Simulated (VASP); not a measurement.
# GaN (P6_3mc) in VASP: elastic constants with LDA

Aim: the elastic constants of GaN with LDA.

All numbers are computed with VASP 6.6.1; they aren't measurements. Logs are shortened: lines on timing, memory, paths and dates and some standing lists are left out, and cuts for length are marked.

### 1 The cell of the first run

The structure is hexagonal, space group P6_3mc (No. 186). Conventional cell: a = 3.152 Å, b = 3.152 Å, c = 5.138 Å, α = 90.00°, β = 90.00°, γ = 120.00°. Within 2.6 Å of Ga (site symmetry 3m) lie 4 N at 1.93 Å. Within 2.6 Å of N (site symmetry 3m) lie 4 Ga at 1.93 Å.

### 2 Elastic constants, LDA

INCAR reads:

```
PREC = Accurate ; ENCUT = 600
EDIFF = 1E-8 ; ISMEAR = 0
SIGMA = 0.01 ; LREAL = False
LASPH = True ; NELM = 100
ALGO = Normal ; ISIF = 3
LWAVE = False ; LCHARG = False
GGA = CA ; NBANDS = 26
IBRION = 6 ; NFREE = 2
POTIM = 0.015 ; NSW = 1
```

KPOINTS reads:

```
regular mesh
0
Gamma
  12 12 6
```

POSCAR reads:

```
GaN
1.0
    3.1518084872      0.0000000000      0.0000000000
   -1.5759042436      2.7295462178      0.0000000000
    0.0000000000      0.0000000000      5.1384146332
Ga N
2 2
Direct
    0.3333333333      0.6666666667     -0.0007033891
    0.6666666667      0.3333333333      0.4992966109
    0.3333333333      0.6666666667      0.3757033891
    0.6666666667      0.3333333333      0.8757033891
```

Potentials or basis: VASP PAW LDA potentials, release 64 (Ga_d, N).

Run with:

```sh
$ cat potpaw_LDA.64/Ga_d/POTCAR potpaw_LDA.64/N/POTCAR > POTCAR
$ mpirun -np 1 vasp_std > vasp.out
```

OUTCAR:

```text
PREC = Accurate
   ENCUT = 600
   EDIFF = 1E-8
   ISMEAR = 0
   LREAL = False
   LASPH = True
   NELM = 100
   ISIF = 3
   GGA = CA
   IBRION = 6
   NFREE = 2
   POTIM = 0.015
   NSW = 1

 ion  position               nearest neighbor table
   1  0.333  0.667  0.999-   4 1.93   4 1.93   4 1.93   3 1.93
   2  0.667  0.333  0.499-   3 1.93   3 1.93   3 1.93   4 1.93
   3  0.333  0.667  0.376-   2 1.93   2 1.93   2 1.93   1 1.93
   4  0.667  0.333  0.876-   1 1.93   1 1.93   1 1.93   2 1.93

  LATTYP: Found a hexagonal cell.
 ALAT       =     3.1518084872
 C/A-ratio  =     1.6303067442

  Lattice vectors:

 A1 = (   3.1518084872,   0.0000000000,   0.0000000000)
 A2 = (  -1.5759042436,   2.7295462178,   0.0000000000)
 A3 = (   0.0000000000,   0.0000000000,   5.1384146332)

Analysis of symmetry for initial positions (statically):
=====================================================================
 Subroutine PRICEL returns:
 Original cell was already a primitive cell.

 Routine SETGRP: Setting up the symmetry group for a
 hexagonal supercell.

 Subroutine GETGRP returns: Found 12 space group operations
 (whereof  6 operations were pure point group operations)
 out of a pool of 24 trial point group operations.

The static configuration has the point symmetry C_3v.
 The point group associated with its full space group is C_6v.

Analysis of symmetry for dynamics (positions and initial velocities):
=====================================================================
 Subroutine PRICEL returns:
 Original cell was already a primitive cell.

 Routine SETGRP: Setting up the symmetry group for a
 hexagonal supercell.

 Subroutine GETGRP returns: Found 12 space group operations
 (whereof  6 operations were pure point group operations)
[... 363 lines left out ...]
 fundamental gap:      2.1351283843
 Fermi energy:         5.5284171391

 k-point     1 :       0.0000    0.0000    0.0000
  band No.  band energies     occupation
      1     -10.7024      2.00000
      2      -9.7170      2.00000
      3      -8.1513      2.00000
      4      -8.1290      2.00000
      5      -8.1290      2.00000
      6      -8.0600      2.00000
[... 685 lines left out ...]
     25      16.8008      0.00000
     26      18.5972      0.00000

 [... further k-points ...]
[... 5 lines left out ...]
  --------------------------------------------------------------------------------------
  -------------------------------------------------------------------------------------
  Total        0.1931939      0.1931939      0.4531265     -0.0000000      0.0000000      0.0000000
  in kB        7.0020391      7.0020391     16.4229292     -0.0000000      0.0000000      0.0000000
  external PRESSURE =      10.1423358 kB  Pullay stress =       0.0000000 kB
[... 19 lines left out ...]
  FREE ENERGIE OF THE ION-ELECTRON SYSTEM (eV)
  ---------------------------------------------------
  free  energy   TOTEN  =       -27.9083498427 eV

  energy  without entropy=      -27.9083498427  energy(sigma->0) =      -27.90834984

 INTERNAL STRAIN TENSORS FROM STRAINED CELLS
 ============================================

 INTERNAL STRAIN TENSOR FOR ION    1 for displacements in x,y,z  (eV/Angst):
          X           Y           Z          XY          YZ          ZX
  --------------------------------------------------------------------------------
  x     0.00000     0.00000    -0.00000    -8.92939    -0.00000    -6.02110
  y    -8.94908     8.95498     0.00000    -0.00011    -6.01761     0.00009
  z    -5.88433    -5.88913    11.14102    -0.00112    -0.00391    -0.00005

 INTERNAL STRAIN TENSORS FROM DISPLACED ATOMS
 ============================================

 INTERNAL STRAIN TENSOR FOR ION    1 for displacements in x,y,z  (eV/Angst):
          X           Y           Z          XY          YZ          ZX
  --------------------------------------------------------------------------------
  x     0.00000     0.00000     0.00000    -8.91627    -0.00000    -6.02510
  y    -8.91627     8.91627     0.00000     0.00000    -6.02509     0.00000
  z    -5.90210    -5.90210    11.02636     0.00000     0.00000     0.00000

 INTERNAL STRAIN TENSOR FOR ION    4 for displacements in x,y,z  (eV/Angst):
          X           Y           Z          XY          YZ          ZX
  --------------------------------------------------------------------------------
  x     0.00000     0.00000     0.00000    10.25445     0.00000     6.03495
  y    10.25445   -10.25445     0.00000    -0.00000     6.03495    -0.00000
  z     5.87805     5.87805   -11.08889     0.00000     0.00000     0.00000

 Eigenvectors and eigenvalues of the dynamical matrix
 ----------------------------------------------------

   1 f  =   21.044432 THz   132.226065 2PiTHz  701.966688 cm-1    87.032738 meV
             X         Y         Z           dx          dy          dz
     -0.000000  1.819697  5.134800    -0.000000    0.000000    0.038874
      1.575904  0.909849  2.565593    -0.000000    0.000000   -0.038874
     -0.000000  1.819697  1.930520    -0.000000    0.000000   -0.706037
      1.575904  0.909849  4.499727     0.000000   -0.000000    0.706037
[... 71 lines left out ...]
  12 f/i=    0.003986 THz     0.025042 2PiTHz    0.132945 cm-1     0.016483 meV
             X         Y         Z           dx          dy          dz
     -0.000000  1.819697  5.134800     0.000000   -0.000000   -0.645351
      1.575904  0.909849  2.565593     0.000000   -0.000000   -0.645351
     -0.000000  1.819697  1.930520     0.000000   -0.000000   -0.289003
      1.575904  0.909849  4.499727     0.000000   -0.000000   -0.289003

--------------------------------------------------------------------------------------------------------

 ELASTIC MODULI CONTR FROM IONIC RELAXATION (kBar)
 Direction    XX          YY          ZZ          XY          YZ          ZX
 --------------------------------------------------------------------------------
 XX        -716.9836    319.4942    373.1104      0.0000      0.0000     -0.0000
 YY         319.4942   -716.9836    373.1104     -0.0000     -0.0000     -0.0000
 ZZ         373.1104    373.1104   -700.4535      0.0000      0.0000      0.0000
 XY           0.0000     -0.0000      0.0000   -518.2389      0.0000     -0.0000
 YZ           0.0000     -0.0000      0.0000      0.0000   -192.3702      0.0000
 ZX          -0.0000     -0.0000      0.0000     -0.0000      0.0000   -192.3701
 --------------------------------------------------------------------------------

 TOTAL ELASTIC MODULI (kBar)
 Direction    XX          YY          ZZ          XY          YZ          ZX
 --------------------------------------------------------------------------------
 XX        3688.1066   1420.2178   1034.3861      0.0000      0.0000     -0.0000
 YY        1420.2178   3688.1066   1034.3861     -0.0000     -0.0000     -0.0000
 ZZ        1034.3861   1034.3861   4126.2712      0.0000      0.0000      0.0000
 XY           0.0000     -0.0000      0.0000   1133.9444      0.0000     -0.0000
 YZ           0.0000     -0.0000      0.0000      0.0000    954.7123      0.0000
 ZX          -0.0000     -0.0000      0.0000     -0.0000      0.0000    954.7124
 --------------------------------------------------------------------------------
```

OSZICAR:

```text
N       E                     dE             d eps       ncg     rms          rms(c)
DAV:   1     0.292221840785E+03    0.29222E+03   -0.19200E+04  4354   0.285E+03
DAV:   2     0.616958791988E+01   -0.28605E+03   -0.27041E+03  4232   0.525E+02
DAV:   3    -0.308063169926E+02   -0.36976E+02   -0.36394E+02  4610   0.148E+02
DAV:   4    -0.320576844492E+02   -0.12514E+01   -0.12455E+01  4638   0.285E+01
[... 264 lines left out ...]
DAV:   4    -0.279083530437E+02    0.94463E-06   -0.39665E-04  6258   0.149E-01    0.177E-02
DAV:   5    -0.279083507745E+02    0.22692E-05   -0.17914E-05  6102   0.484E-02    0.107E-02
DAV:   6    -0.279083498370E+02    0.93745E-06   -0.27074E-06  6920   0.184E-02    0.188E-03
DAV:   7    -0.279083498412E+02   -0.41555E-08   -0.47366E-07  5710   0.752E-03    0.573E-04
DAV:   8    -0.279083498427E+02   -0.15816E-08   -0.49645E-08  5616   0.308E-03
  21 F= -.27908350E+02 E0= -.27908350E+02  d E =-.212906E-32
```

It took 1.7 h on 1 thread of Oxide Virtual Turin-like, shared host; peak memory 0.84 GiB.

What came out:

```
Voigt bulk modulus                                      : 206 GPa
Highest phonon frequency at Γ, LO-TO splitting left out : 702 cm⁻¹
```

Phonon frequencies in cm⁻¹ (negative: imaginary):
```tsv
q point	frequencies
(0.000, 0.000, 0.000)	0 0 0 139 139 338 543 565 565 575 575 702
```

Elastic tensor in Voigt notation (GPa, in the Cartesian axes of the cell as first typed):
```
370 143 104   0   0   0
143 370 104   0   0   0
104 104 414   0   0   0
  0   0   0  95   0   0
  0   0   0   0  95   0
  0   0   0   0   0 113
```

Clamped-ion elastic tensor (GPa):
```
442 111  67   0   0   0
111 442  67   0   0   0
 67  67 484   0   0   0
  0   0   0 115   0   0
  0   0   0   0 115   0
  0   0   0   0   0 165
```

Note on the elastic constants: the cell is under a pressure of 1.0 GPa, the mean of the first three numbers on the first "in kB" line of OUTCAR. That line isn't among those quoted here. By convention, VASP's IBRION = 6 tables give the curvature of the energy in logarithmic strain, while the moduli and stability follow from the slopes of stress against strain. In a stressed cell the two differ by the pressure in the nine constants of the upper-left block (C11, C12, …, C33). So 1.0 GPa was added to those nine, and the others, such as C44, are unchanged. That makes C11 370 GPa in place of 369, and the Voigt bulk modulus 206 GPa in place of 205. The table in the OUTCAR excerpt is as VASP printed it.

Caveat: the cell is under stress, which shifts elastic constants.
